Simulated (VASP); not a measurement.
# Fe (Im-3m) in VASP: a series of runs

Fe is run at these levels: r2SCAN; tasks: single point.

All numbers are computed with VASP 6.6.1; they aren't measurements. Logs are shortened: lines on timing, memory, paths and dates and some standing lists are left out, and cuts for length are marked.

### Step 1. The cell of the first run

Symmetry: Im-3m, No. 229, cubic system. Conventional cell: a = 2.829 Å, b = 2.829 Å, c = 2.829 Å, α = 90.00°, β = 90.00°, γ = 90.00°. Within 3.2 Å of Fe (site symmetry m-3m) lie 14 Fe at 2.45 to 2.83 Å.

### Step 2. Single point, r2SCAN, collinear spin, ferromagnetic start (11.33 Å³/atom)

POSCAR

```
Fe
1.0
   -1.4147356931      1.4147356931      1.4147356931
    1.4147356931     -1.4147356931      1.4147356931
    1.4147356931      1.4147356931     -1.4147356931
Fe
1
Direct
    0.0000000000      0.0000000000      0.0000000000
```

INCAR.step1

```
SYSTEM = Fe
ALGO = Normal ; EDIFF = 1E-4
ENCUT = 520 ; GGA = PE
ISMEAR = 0 ; ISPIN = 2
LASPH = .TRUE. ; LCHARG = .FALSE.
LMAXMIX = 4 ; LREAL = .FALSE.
LWAVE = .TRUE. ; MAGMOM = 3.08
NBANDS = 14 ; NELM = 150
PREC = Accurate ; SIGMA = 0.05
```

INCAR.step2

```
SYSTEM = Fe
ALGO = Normal ; EDIFF = 1E-6
ENCUT = 520 ; ISIF = 2
ISMEAR = 0 ; ISPIN = 2
ISTART = 1 ; LASPH = .TRUE.
LCHARG = .TRUE. ; LELF = .TRUE.
LMAXMIX = 4 ; LMIXTAU = .TRUE.
LORBIT = 11 ; LREAL = .FALSE.
LVHAR = .TRUE. ; LWAVE = .FALSE.
MAGMOM = 3.08 ; METAGGA = R2SCAN
NBANDS = 14 ; NELM = 150
PREC = Accurate ; SIGMA = 0.05
```

KPOINTS

```
k-points
0
G
  22 22 22
  0 0 0
```

Potentials or basis: VASP PAW PBE potentials, release 64 (Fe).

Launch:

```
$ cat potpaw_PBE.64/Fe/POTCAR > POTCAR
$ cp INCAR.step1 INCAR
$ mpirun -np 1 vasp_std > vasp.out
$ cp INCAR.step2 INCAR
$ mpirun -np 1 vasp_std > vasp.out
```

OUTCAR:

```text
SYSTEM = Fe
   EDIFF = 1E-6
   ENCUT = 520
   ISIF = 2
   ISMEAR = 0
   ISPIN = 2
   ISTART = 1
   LASPH = .TRUE.
   LORBIT = 11
   LREAL = .FALSE.
   METAGGA = R2SCAN
   NELM = 150
   PREC = Accurate

 ion  position               nearest neighbor table
   1  0.000  0.000  0.000-

  LATTYP: Found a body centered cubic cell.
 ALAT       =     2.8294713862

  Lattice vectors:

 A1 = (  -1.4147356931,   1.4147356931,   1.4147356931)
 A2 = (   1.4147356931,  -1.4147356931,   1.4147356931)
 A3 = (   1.4147356931,   1.4147356931,  -1.4147356931)

Analysis of symmetry for initial positions (statically):
=====================================================================
 Subroutine PRICEL returns:
 Original cell was already a primitive cell.

 Routine SETGRP: Setting up the symmetry group for a
 body centered cubic supercell.

 Subroutine GETGRP returns: Found 48 space group operations
 (whereof 48 operations were pure point group operations)
 out of a pool of 48 trial point group operations.

The static configuration has the point symmetry O_h .

Analysis of symmetry for dynamics (positions and initial velocities):
=====================================================================
 Subroutine PRICEL returns:
 Original cell was already a primitive cell.

 Routine SETGRP: Setting up the symmetry group for a
 body centered cubic supercell.

 Subroutine GETGRP returns: Found 48 space group operations
 (whereof 48 operations were pure point group operations)
 out of a pool of 48 trial point group operations.

The dynamic configuration has the point symmetry O_h .

Analysis of structural, dynamic, and magnetic symmetry:
=====================================================================
 Subroutine PRICEL returns:
 Original cell was already a primitive cell.

 Routine SETGRP: Setting up the symmetry group for a
 body centered cubic supercell.

 Subroutine GETGRP returns: Found 48 space group operations
 (whereof 48 operations were pure point group operations)
 out of a pool of 48 trial point group operations.

The overall configuration has the point symmetry O_h .

 Subroutine INISYM returns: Found 48 space group operations
 (whereof 48 operations are pure point group operations),
 and found     1 'primitive' translations

----------------------------------------------------------------------------------------

                                     Primitive cell

  volume of cell :      11.3262

  direct lattice vectors                    reciprocal lattice vectors
    -1.414735693  1.414735693  1.414735693     0.000000000  0.353422906  0.353422906
     1.414735693 -1.414735693  1.414735693     0.353422906  0.000000000  0.353422906
     1.414735693  1.414735693 -1.414735693     0.353422906  0.353422906  0.000000000

  length of vectors
     2.450394100  2.450394100  2.450394100     0.499815467  0.499815467  0.499815467

  position of ions in fractional coordinates (direct lattice)
     0.000000000  0.000000000  0.000000000

  ion indices of the primitive-cell ions
   primitive index   ion index
                 1           1

----------------------------------------------------------------------------------------

 KPOINTS: k-points

Automatic generation of k-mesh.
 Grid dimensions read from file:
 generate k-points for:   22   22   22

 Generating k-lattice:

  Cartesian coordinates                     Fractional coordinates (reciprocal lattice)
     0.000000000  0.016064678  0.016064678     0.045454545  0.000000000  0.000000000
     0.016064678  0.000000000  0.016064678     0.000000000  0.045454545  0.000000000
     0.016064678  0.016064678  0.000000000     0.000000000  0.000000000  0.045454545

  Length of vectors
     0.022718885  0.022718885  0.022718885

  Shift w.r.t. Gamma in fractional coordinates (k-lattice)
     0.000000000  0.000000000  0.000000000

 Subroutine IBZKPT returns following result:
 ===========================================

 Found    328 irreducible k-points:

 Following reciprocal coordinates:
            Coordinates               Weight
  0.000000  0.000000  0.000000      1.000000
  0.045455  0.000000  0.000000     12.000000
  0.090909  0.000000  0.000000     12.000000
  0.136364  0.000000  0.000000     12.000000
  0.181818  0.000000  0.000000     12.000000
  0.227273  0.000000  0.000000     12.000000
[... 16 lines left out ...]
  0.090909  0.090909  0.000000     24.000000
  0.136364  0.090909  0.000000     48.000000
 [... further k-points ...]
   k-points           NKPTS =    328   k-points in BZ     NKDIM =    328   number of bands    NBANDS=     14
   number of dos      NEDOS =    301   number of ions     NIONS =      1
   total plane-waves  NPLWV =   5832
   dimension x,y,z NGX =    18 NGY =   18 NGZ =   18
   dimension x,y,z NGXF=    36 NGYF=   36 NGZF=   36
   ions per type =               1
   NGX,Y,Z   is equivalent  to a cutoff of  12.21, 12.21, 12.21 a.u.
   NGXF,Y,Z  is equivalent  to a cutoff of  24.42, 24.42, 24.42 a.u.
 SYSTEM =  Fe
   PREC   = accura    normal or accurate (medium, high low for compatibility)
   ISTART =      1    job   : 0-new  1-cont  2-samecut
   ICHARG =      0    charge: 1-file 2-atom 10-const
   ISPIN  =      2    spin polarized calculation?
   LNONCOLLINEAR =      F non collinear calculations
   LSORBIT =      F    spin-orbit coupling
   LASPH  =      T    aspherical Exc in radial PAW
   ENCUT  =  520.0 eV  38.22 Ry    6.18 a.u.   4.56  4.56  4.56*2*pi/ulx,y,z
   NELM   =    150;   NELMIN=  2; NELMDL=  0     # of ELM steps
   EDIFF  = 0.1E-05   stopping-criterion for ELM
   LREAL  =      F    real-space projection
   EDIFFG = 0.1E-04   stopping-criterion for IOM
   NSW    =      0    number of steps for IOM
   IBRION =     -1    ionic relax: 0-MD 1-quasi-New 2-CG
   NFREE  =      0    steps in history (QN), initial steepest desc. (CG)
   ISIF   =      2    stress and relaxation
   ISYM   =      2    0-nonsym 1-usesym 2-fastsym
   POTIM  = 0.5000    time-step for ionic-motion
   TEBEG  =    0.0;   TEEND  =   0.0 temperature during run
   PSTRESS=    0.0 pullay stress
   NELECT =       8.0000    total number of electrons
   NUPDOWN=      -1.0000    fix difference up-down
   EMIN   =  10.00;   EMAX   =-10.00  energy-range for DOS
   EFERMI =   0.00;   METHOD = LEGACY
   ISMEAR =     0;   SIGMA  =   0.05  broadening in eV -4-tet -1-fermi 0-gaus
   EFERMI_NEDOS =   21; number of points for ismear=-14 and -15
   IALGO  =     38    algorithm
   IMIX   =      4    mixing-type and parameters
     AMIX     =   0.40;   BMIX     =  1.00
     AMIX_MAG =   1.60;   BMIX_MAG =  1.00
  volume/ion in A,a.u.               =      11.33        76.43
  Fermi-wavevector in a.u.,A,eV,Ry     =   1.457951  2.755127 28.920821  2.125620
  Thomas-Fermi vector in A             =   2.574692
   LORBIT       =     11    0 simple, 1 ext, 2 COOP (PROOUT), +10 PAW based schemes
   METAGGA = R2SCAN    functional components
   LHFCALC =     F    Hartree Fock is set to
   AEXX    =    0.0000 exact exchange contribution
   IVDW    =     0    specifies the selected vdW correction
   LEPSILON=     F    determine dielectric tensor
   LRPA    =     F    only Hartree local field effects (RPA)
 spin polarized calculation
 Gauss-broadening in eV      SIGMA  =   0.05
  energy-cutoff  :      520.00
  volume of cell :       11.33
 maximum number of plane-waves:       321
   NGX =  9   NGY =  9   NGZ =  9

 number of electron       8.0000009 magnetization       2.6092388

 Free energy of the ion-electron system (eV)
  ---------------------------------------------------
  ext. energy  EPLUGINS =         0.00000000
  ---------------------------------------------------
  free energy    TOTEN  =       -14.34937327 eV

  energy without entropy =      -14.34830039  energy(sigma->0) =      -14.34883683

 E-fermi :   5.7772     XC(G=0): -14.2652

 val. band max:        5.7748596411   @ k =  -0.2727   0.3636   0.1364
 cond. band min:       5.7820582150   @ k =  -0.1364   0.2273   0.0455
 fundamental gap:      0.0071985739
 Fermi energy:         5.7772064925

 spin component 1

 k-point     1 :       0.0000    0.0000    0.0000
  band No.  band energies     occupation
      1      -2.8595      1.00000
      2       2.7514      1.00000
      3       2.7515      1.00000
      4       2.7515      1.00000
      5       4.0403      1.00000
      6       4.0403      1.00000
      7      31.9011      0.00000
      8      31.9012      0.00000
      9      31.9012      0.00000
     10      36.9930      0.00000
     11      36.9930      0.00000
     12      38.8753      0.00000
     13      38.8753      0.00000
     14      38.8758      0.00000
[... 375 lines left out ...]
 k-point    24 :       0.1364    0.0909    0.0000
  band No.  band energies     occupation
      1      -1.2942      1.00000
      2       2.4414      1.00000
      3       2.5585      1.00000
      4       3.6437      1.00000
      5       3.7808      1.00000
      6       4.1232      1.00000
      7      25.4651      0.00000
      8      27.2628      0.00000
      9      31.2921      0.00000
     10      32.1391      0.00000
     11      35.8509      0.00000
     12      37.2030      0.00000
     13      41.0843      0.00000
     14      41.4937      0.00000

 [... further k-points ...]

 spin component 2

 k-point     1 :       0.0000    0.0000    0.0000
  band No.  band energies     occupation
      1      -3.4681      1.00000
      2       6.1229      0.00000
      3       6.1230      0.00000
      4       6.1230      0.00000
      5       8.4154      0.00000
      6       8.4154      0.00000
      7      31.5380      0.00000
      8      31.5381      0.00000
      9      31.5381      0.00000
     10      37.5877      0.00000
     11      37.5878      0.00000
     12      40.6696      0.00000
     13      40.6696      0.00000
     14      40.6700      0.00000
[... 375 lines left out ...]
 k-point    24 :       0.1364    0.0909    0.0000
  band No.  band energies     occupation
      1      -1.8032      1.00000
      2       5.6415      0.99994
      3       5.7419      0.84106
      4       7.1165      0.00000
      5       7.9652      0.00000
      6       8.5208      0.00000
      7      26.0309      0.00000
      8      27.7985      0.00000
      9      32.0894      0.00000
     10      33.0531      0.00000
     11      36.7930      0.00000
     12      38.6833      0.00000
     13      42.4750      0.00000
     14      42.6978      0.00000

 [... further k-points ...]
[... 5 lines left out ...]
  --------------------------------------------------------------------------------------
  -------------------------------------------------------------------------------------
  Total        0.5112050      0.5112050      0.5112050      0.0000000      0.0000000      0.0000000
  in kB       72.3135606     72.3135606     72.3135606      0.0000000      0.0000000      0.0000000
  external PRESSURE =      72.3135606 kB  Pullay stress =       0.0000000 kB

 VOLUME and BASIS-vectors are now :
 -----------------------------------------------------------------------------
  energy-cutoff  :      520.00
  volume of cell :       11.33
      direct lattice vectors                 reciprocal lattice vectors
    -1.414735693  1.414735693  1.414735693     0.000000000  0.353422906  0.353422906
     1.414735693 -1.414735693  1.414735693     0.353422906  0.000000000  0.353422906
     1.414735693  1.414735693 -1.414735693     0.353422906  0.353422906  0.000000000

 POSITION                                       TOTAL-FORCE (eV/Angst)
 -----------------------------------------------------------------------------------
      0.00000      0.00000      0.00000        -0.000000      0.000000      0.000000
 -----------------------------------------------------------------------------------
    total drift:                                0.000000      0.000000      0.000000

  FREE ENERGIE OF THE ION-ELECTRON SYSTEM (eV)
  ---------------------------------------------------
  free  energy   TOTEN  =       -14.3493732736 eV

  energy  without entropy=      -14.3483003926  energy(sigma->0) =      -14.34883683

 total charge

# of ion       s       p       d       tot
------------------------------------------
    1        0.494   0.582   6.204   7.279

 magnetization (x)

# of ion       s       p       d       tot
------------------------------------------
    1       -0.014  -0.119   2.797   2.665
```

It took 3.8 min on 1 thread of Intel Xeon Platinum 8559C (Emerald Rapids), shared host; peak memory 0.19 GiB.

What came out:

```
Free energy                                           : -14.3494 eV
Pressure                                              : 7.2 GPa
Net moment                                            : 2.61 μB per cell
Site moments                                          : Fe +2.67 μB
Valence electrons inside the program's atomic spheres : Fe 7.28
```

Levels at points of the mesh, in eV from the Fermi level:
Spin up:
```
           k point  band 2  band 3  band 4  band 5  band 6  band 7  band 8  band 9
(0.00, 0.00, 0.00)   -3.03   -3.03   -3.03   -1.74   -1.74   26.12   26.12   26.12
(0.50, 0.00, 0.00)   -4.08   -1.69   -1.56   -0.34    0.64    7.34   19.23   20.94
(0.50, 0.50, 0.50)   -5.41   -0.60   -0.60   -0.60   10.32   10.32   10.32   16.01
```
Spin down:
| k point | band 1 | band 2 | band 3 | band 4 | band 5 | band 6 | band 7 |
| --- | --- | --- | --- | --- | --- | --- | --- |
| (0.00, 0.00, 0.00) | -9.25 | 0.35 | 0.35 | 0.35 | 2.64 | 2.64 | 25.76 |
| (0.50, 0.00, 0.00) | -3.64 | -1.14 | 0.09 | 2.47 | 2.94 | 3.55 | 9.61 |
| (0.50, 0.50, 0.50) | -2.84 | -2.84 | 3.23 | 3.23 | 3.23 | 10.68 | 10.68 |

Caveat: the cell stands under pressure; the PAW data sets were made with another functional, which shifts forces and pressure a little.

### Step 3. Single point, r2SCAN, collinear spin, ferromagnetic start (11.56 Å³/atom)

This run uses another cell than the first one, of 11.56 Å³/atom.

POSCAR

```
Fe
1.0
   -1.4244927993      1.4244927993      1.4244927993
    1.4244927993     -1.4244927993      1.4244927993
    1.4244927993      1.4244927993     -1.4244927993
Fe
1
Direct
    0.0000000000      0.0000000000      0.0000000000
```

INCAR.step1

```
PREC = Accurate
ENCUT = 520
ISMEAR = 0
SIGMA = 0.05
LREAL = F
LASPH = T
NELM = 150
ISPIN = 2
MAGMOM = 3.1
LMAXMIX = 4
NBANDS = 14
GGA = PE
ALGO = Normal
EDIFF = 1E-4
LWAVE = T
LCHARG = F
```

INCAR.step2

```
PREC = Accurate
ENCUT = 520
EDIFF = 1E-6
ISMEAR = 0
SIGMA = 0.05
LREAL = F
LASPH = T
NELM = 150
ALGO = Normal
ISIF = 2
LWAVE = F
LCHARG = T
ISPIN = 2
MAGMOM = 3.1
LORBIT = 11
LMAXMIX = 4
METAGGA = R2SCAN
LMIXTAU = T
LELF = T
LVHAR = T
NBANDS = 14
ISTART = 1
```

KPOINTS

```
Automatic mesh
0
Gamma
  22 22 22
```

Potentials or basis: VASP PAW PBE potentials, release 64 (Fe).

Launch:

```
$ cat potpaw_PBE.64/Fe/POTCAR > POTCAR
$ cp INCAR.step1 INCAR
$ mpirun -np 1 vasp_std > vasp.out
$ cp INCAR.step2 INCAR
$ mpirun -np 1 vasp_std > vasp.out
```

Run time: 3.5 min. Hardware: 1 thread of Intel Xeon Platinum 8559C (Emerald Rapids), shared host; peak memory 0.19 GiB.

Results (log left out):

```yaml
Free_energy: -14.3571 eV
Pressure: 3.4 GPa
Net_moment: 2.64 μB per cell
Site_moments: Fe +2.71 μB
Valence_electrons_inside_the_program's_atomic_spheres: Fe 7.24
```

Levels at points of the mesh, in eV from the Fermi level:
Spin up:
```tsv
k point	band 3	band 4	band 5	band 6	band 7	band 8
(0.00, 0.00, 0.00)	-3.06	-3.06	-1.81	-1.81	25.86	25.86
(0.50, 0.00, 0.00)	-1.77	-1.64	-0.46	0.60	7.09	18.99
(0.50, 0.50, 0.50)	-0.72	-0.72	-0.72	10.12	10.12	10.12
```
Spin down:
| k point | band 1 | band 2 | band 3 | band 4 | band 5 | band 6 | band 7 | band 8 |
| --- | --- | --- | --- | --- | --- | --- | --- | --- |
| (0.00, 0.00, 0.00) | -9.18 | 0.36 | 0.36 | 0.36 | 2.60 | 2.60 | 25.50 | 25.50 |
| (0.50, 0.00, 0.00) | -3.56 | -1.08 | 0.04 | 2.43 | 2.90 | 3.48 | 9.38 | 18.93 |
| (0.50, 0.50, 0.50) | -2.75 | -2.75 | 3.17 | 3.17 | 3.17 | 10.48 | 10.48 | 10.48 |

Caveat: the cell stands under pressure; the PAW data sets were made with another functional, which shifts forces and pressure a little.
